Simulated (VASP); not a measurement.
# Hf (Im-3m) in VASP: further runs

Runs on Hf. Level: LDA. Tasks: relaxation of cell and atoms.

Program: VASP 6.6.1. These are calculated values, not measurements. Logs are shortened: lines on timing, memory, paths and dates and some standing lists are left out, and cuts for length are marked.

## Step 1: The cell of the first run

Symmetry: Im-3m, No. 229, cubic system. The conventional cell has a = 3.610 Å, b = 3.610 Å, c = 3.610 Å, α = 90.00°, β = 90.00°, γ = 90.00°. Hf (site symmetry m-3m) has 14 Hf at 3.13 to 3.61 Å within 4.1 Å.

This isn't the form of Hf at room conditions, which is hcp.

## Step 2: Relaxation of cell and atoms, LDA, target pressure 50 GPa, at which the enthalpy is minimised

File INCAR:

```
SYSTEM = Hf
PREC = Accurate
ENCUT = 500
EDIFF = 1E-7
ISMEAR = 0
SIGMA = 0.1
LREAL = .FALSE.
LASPH = .TRUE.
NELM = 120
ALGO = Normal
ISIF = 3
LWAVE = .FALSE.
LCHARG = .FALSE.
IBRION = 2
NSW = 100
EDIFFG = -0.05
PSTRESS = 500.0
GGA_COMPAT = .FALSE.
NELMIN = 4
```

File KPOINTS:

```
regular mesh
0
G
  8 8 8
  0 0 0
```

File POSCAR:

```
Hf
1.0
   -1.8050000000      1.8050000000      1.8050000000
    1.8050000000     -1.8050000000      1.8050000000
    1.8050000000      1.8050000000     -1.8050000000
Hf
1
Direct
    0.0000000000      0.0000000000      0.0000000000
```

Potentials or basis: VASP PAW LDA potentials, release 64 (Hf_pv).

Launch:

```
$ cat potpaw_LDA.64/Hf_pv/POTCAR > POTCAR
$ mpirun -np 1 vasp_std > vasp.out
```

OUTCAR:

```text
SYSTEM = Hf
   PREC = Accurate
   ENCUT = 500
   EDIFF = 1E-7
   ISMEAR = 0
   LREAL = .FALSE.
   LASPH = .TRUE.
   NELM = 120
   ISIF = 3
   IBRION = 2
   NSW = 100
   EDIFFG = -0.05
   PSTRESS = 500.0
   NELMIN = 4

 ion  position               nearest neighbor table
   1  0.000  0.000  0.000-

  LATTYP: Found a body centered cubic cell.
 ALAT       =     3.6100000000

  Lattice vectors:

 A1 = (  -1.8050000000,   1.8050000000,   1.8050000000)
 A2 = (   1.8050000000,  -1.8050000000,   1.8050000000)
 A3 = (   1.8050000000,   1.8050000000,  -1.8050000000)

Analysis of symmetry for initial positions (statically):
=====================================================================
 Subroutine PRICEL returns:
 Original cell was already a primitive cell.

 Routine SETGRP: Setting up the symmetry group for a
 body centered cubic supercell.

 Subroutine GETGRP returns: Found 48 space group operations
 (whereof 48 operations were pure point group operations)
 out of a pool of 48 trial point group operations.

The static configuration has the point symmetry O_h .

Analysis of symmetry for dynamics (positions and initial velocities):
=====================================================================
 Subroutine PRICEL returns:
 Original cell was already a primitive cell.

 Routine SETGRP: Setting up the symmetry group for a
 body centered cubic supercell.

 Subroutine GETGRP returns: Found 48 space group operations
 (whereof 48 operations were pure point group operations)
 out of a pool of 48 trial point group operations.

The dynamic configuration has the point symmetry O_h .

 Subroutine INISYM returns: Found 48 space group operations
 (whereof 48 operations are pure point group operations),
 and found     1 'primitive' translations

----------------------------------------------------------------------------------------

                                     Primitive cell

  volume of cell :      23.5229

  direct lattice vectors                    reciprocal lattice vectors
    -1.805000000  1.805000000  1.805000000     0.000000000  0.277008310  0.277008310
     1.805000000 -1.805000000  1.805000000     0.277008310  0.000000000  0.277008310
     1.805000000  1.805000000 -1.805000000     0.277008310  0.277008310  0.000000000

  length of vectors
     3.126351708  3.126351708  3.126351708     0.391748909  0.391748909  0.391748909

  position of ions in fractional coordinates (direct lattice)
     0.000000000  0.000000000  0.000000000

  ion indices of the primitive-cell ions
   primitive index   ion index
                 1           1

----------------------------------------------------------------------------------------

 KPOINTS: regular mesh

Automatic generation of k-mesh.
 Grid dimensions read from file:
 generate k-points for:    8    8    8

 Generating k-lattice:

  Cartesian coordinates                     Fractional coordinates (reciprocal lattice)
     0.000000000  0.034626039  0.034626039     0.125000000  0.000000000  0.000000000
     0.034626039  0.000000000  0.034626039     0.000000000  0.125000000  0.000000000
     0.034626039  0.034626039  0.000000000     0.000000000  0.000000000  0.125000000

  Length of vectors
     0.048968614  0.048968614  0.048968614

  Shift w.r.t. Gamma in fractional coordinates (k-lattice)
     0.000000000  0.000000000  0.000000000

 Subroutine IBZKPT returns following result:
 ===========================================

 Found     29 irreducible k-points:

 Following reciprocal coordinates:
            Coordinates               Weight
  0.000000  0.000000  0.000000      1.000000
  0.125000  0.000000  0.000000     12.000000
  0.250000  0.000000  0.000000     12.000000
  0.375000  0.000000  0.000000     12.000000
  0.500000  0.000000  0.000000      6.000000
  0.125000  0.125000  0.000000     24.000000
[... 16 lines left out ...]
 -0.250000  0.250000  0.250000      6.000000
 -0.375000  0.375000  0.250000     24.000000
 [... further k-points ...]
   k-points           NKPTS =     29   k-points in BZ     NKDIM =     29   number of bands    NBANDS=      9
   number of dos      NEDOS =    301   number of ions     NIONS =      1
   total plane-waves  NPLWV =  13824
   dimension x,y,z NGX =    24 NGY =   24 NGZ =   24
   dimension x,y,z NGXF=    48 NGYF=   48 NGZF=   48
   ions per type =               1
   NGX,Y,Z   is equivalent  to a cutoff of  12.76, 12.76, 12.76 a.u.
   NGXF,Y,Z  is equivalent  to a cutoff of  25.52, 25.52, 25.52 a.u.
 SYSTEM =  Hf
   PREC   = accura    normal or accurate (medium, high low for compatibility)
   ISTART =      0    job   : 0-new  1-cont  2-samecut
   ICHARG =      2    charge: 1-file 2-atom 10-const
   ISPIN  =      1    spin polarized calculation?
   LNONCOLLINEAR =      F non collinear calculations
   LSORBIT =      F    spin-orbit coupling
   LASPH  =      T    aspherical Exc in radial PAW
   ENCUT  =  500.0 eV  36.75 Ry    6.06 a.u.   5.70  5.70  5.70*2*pi/ulx,y,z
   NELM   =    120;   NELMIN=  4; NELMDL= -5     # of ELM steps
   EDIFF  = 0.1E-06   stopping-criterion for ELM
   LREAL  =      F    real-space projection
   EDIFFG = -.5E-01   stopping-criterion for IOM
   NSW    =    100    number of steps for IOM
   IBRION =      2    ionic relax: 0-MD 1-quasi-New 2-CG
   NFREE  =      1    steps in history (QN), initial steepest desc. (CG)
   ISIF   =      3    stress and relaxation
   ISYM   =      2    0-nonsym 1-usesym 2-fastsym
   POTIM  = 0.5000    time-step for ionic-motion
   TEBEG  =    0.0;   TEEND  =   0.0 temperature during run
   PSTRESS=  500.0 pullay stress
   NELECT =      10.0000    total number of electrons
   NUPDOWN=      -1.0000    fix difference up-down
   EMIN   =  10.00;   EMAX   =-10.00  energy-range for DOS
   EFERMI =   0.00;   METHOD = LEGACY
   ISMEAR =     0;   SIGMA  =   0.10  broadening in eV -4-tet -1-fermi 0-gaus
   EFERMI_NEDOS =   21; number of points for ismear=-14 and -15
   IALGO  =     38    algorithm
   IMIX   =      4    mixing-type and parameters
     AMIX     =   0.40;   BMIX     =  1.00
     AMIX_MAG =   1.60;   BMIX_MAG =  1.00
  volume/ion in A,a.u.               =      23.52       158.74
  Fermi-wavevector in a.u.,A,eV,Ry     =   1.230961  2.326179 20.616432  1.515265
  Thomas-Fermi vector in A             =   2.365789
   LORBIT       =      0    0 simple, 1 ext, 2 COOP (PROOUT), +10 PAW based schemes
   GGA     = CA    functional components
   LHFCALC =     F    Hartree Fock is set to
   AEXX    =    0.0000 exact exchange contribution
   IVDW    =     0    specifies the selected vdW correction
   LEPSILON=     F    determine dielectric tensor
   LRPA    =     F    only Hartree local field effects (RPA)
 conjugate gradient relaxation of ions
 non-spin polarized calculation
 Gauss-broadening in eV      SIGMA  =   0.10
  energy-cutoff  :      500.00
  volume of cell :       23.52
 maximum number of plane-waves:       611
   NGX = 11   NGY = 11   NGZ = 11

--------------------------------------- Ionic step        1  -------------------------------------------

 number of electron      10.0000001 magnetization

 Free energy of the ion-electron system (eV)
  ---------------------------------------------------
  ext. energy  EPLUGINS =         0.00000000
  ---------------------------------------------------
  free energy    TOTEN  =       -10.42394772 eV

  energy without entropy =      -10.41335533  energy(sigma->0) =      -10.41865152

------------------------ aborting loop because EDIFF is reached ----------------------------------------

  FORCE on cell =-STRESS in cart. coord.  units (eV):
  Direction    XX          YY          ZZ          XY          YZ          ZX
  --------------------------------------------------------------------------------------
  -------------------------------------------------------------------------------------
  Total       -1.8781709     -1.8781709     -1.8781709      0.0000000      0.0000000     -0.0000000
  in kB     -127.9246022   -127.9246022   -127.9246022      0.0000000      0.0000000     -0.0000000
  external PRESSURE =    -627.9246022 kB  Pullay stress =     500.0000000 kB
[... 22 lines left out ...]
  enthalpy is  TOTEN    =        -3.0830185769 eV   P V=        7.3409291405

--------------------------------------- Ionic step        2  -------------------------------------------

 number of electron      10.0000000 magnetization

 E-fermi :  29.1309     XC(G=0): -21.6773

 val. band max:       29.1113453748   @ k =  -0.3750   0.5000   0.1250
 cond. band min:      29.1832033566   @ k =  -0.2500   0.2500   0.1250
 fundamental gap:      0.0718579818
 Fermi energy:        29.1308627762

 k-point     1 :       0.0000    0.0000    0.0000
  band No.  band energies     occupation
      1       8.1951      2.00000
      2       8.1951      2.00000
      3       8.1951      2.00000
      4      26.1920      2.00000
      5      26.1920      2.00000
      6      26.1920      2.00000
      7      35.9339      0.00000
      8      35.9339      0.00000
      9      42.0325      0.00000
[... 421 lines left out ...]
  enthalpy is  TOTEN    =        -5.0418786407 eV   P V=        4.7046707379

--------------------------------------- Ionic step        6  -------------------------------------------

 number of electron      10.0000001 magnetization

 Free energy of the ion-electron system (eV)
  ---------------------------------------------------
  ext. energy  EPLUGINS =         0.00000000
  ---------------------------------------------------
  free energy    TOTEN  =        -9.90517891 eV

  energy without entropy =       -9.89171374  energy(sigma->0) =       -9.89844633

 E-fermi :   7.4452     XC(G=0): -13.2290

 val. band max:        7.3845639322   @ k =   0.2500   0.1250   0.1250
 cond. band min:       7.4753063196   @ k =  -0.2500   0.2500   0.1250
 fundamental gap:      0.0907423874
 Fermi energy:         7.4451913955

 k-point     1 :       0.0000    0.0000    0.0000
  band No.  band energies     occupation
      1     -20.9843      2.00000
      2     -20.9843      2.00000
      3     -20.9843      2.00000
      4      -0.6010      2.00000
      5       8.8828      0.00000
      6       8.8828      0.00000
      7       8.8828      0.00000
      8      12.8666      0.00000
      9      12.8666      0.00000
[... 304 lines left out ...]
  FREE ENERGIE OF THE ION-ELECTRON SYSTEM (eV)
  ---------------------------------------------------
  free  energy   TOTEN  =        -9.9051789144 eV

  energy  without entropy=       -9.8917137394  energy(sigma->0) =       -9.89844633

  enthalpy is  TOTEN    =        -5.0528909655 eV   P V=        4.8522879489

 reached required accuracy - stopping structural energy minimisation
```

It took 20 s on 1 thread of Intel Xeon 8481C, shared host; peak memory 0.17 GiB.

What came out:

- Free energy: -9.9052 eV
- Relaxed volume: 15.55 Å³/atom
- Relaxed cell: a = 2.723 Å, b = 2.723 Å, c = 2.723 Å, α = 109.47°, β = 109.47°, γ = 109.47°
- Space group after relaxing (to 0.1 Å): Im-3m (No. 229)
- Energy change on relaxing (the run minimises the enthalpy): +518.8 meV/atom
- Ionic steps: 6
- Pressure after relaxing: 50.2 GPa
- Band gap on the k mesh: zero (bands 5 and 6 overlap by 2.86 eV)

Step by step:
```tsv
step	energy change (eV)	largest force (eV/Å)	pressure (GPa)	volume (Å³)
1	0.0000	0.0000	-12.79	23.52
2	65.0807	0.0000	6139.14	4.03
3	-0.1062	0.0000	-6.42	21.78
4	-0.1328	0.0000	0.29	20.47
5	0.6774	0.0000	57.20	15.08
6	0.5188	0.0000	50.24	15.55
```

Final structure:
```
Hf
1.0
    -1.57233    1.57233    1.57233
     1.57233   -1.57233    1.57233
     1.57233    1.57233   -1.57233
Hf
1
Direct
  0.00000 0.00000 0.00000
```

Levels at points of the mesh, in eV from the Fermi level:
| k point | band 2 | band 3 | band 4 | band 5 | band 6 | band 7 | band 8 | band 9 |
| --- | --- | --- | --- | --- | --- | --- | --- | --- |
| (0.00, 0.00, 0.00) | -28.43 | -28.43 | -8.05 | 1.44 | 1.44 | 1.44 | 5.42 | 5.42 |
| (0.50, 0.00, 0.00) | -29.21 | -28.47 | -4.88 | -1.63 | 3.33 | 5.59 | 6.98 | 11.17 |
| (0.50, 0.50, 0.50) | -30.13 | -30.13 | -4.75 | -4.75 | 9.70 | 9.70 | 9.70 | 10.89 |

Caveat: the cell is relaxed towards a set pressure, so the run minimises the enthalpy, not the energy; the volume moved by over 15 % at a fixed basis, so the end points are rough; spin-orbit coupling is left out, which moves the levels of the heavy elements. LDA usually gives volumes a few per cent too small.

[end of part 1 of 2]

The gap in the log of VASP goes by the Fermi energy; the results here count the filled bands.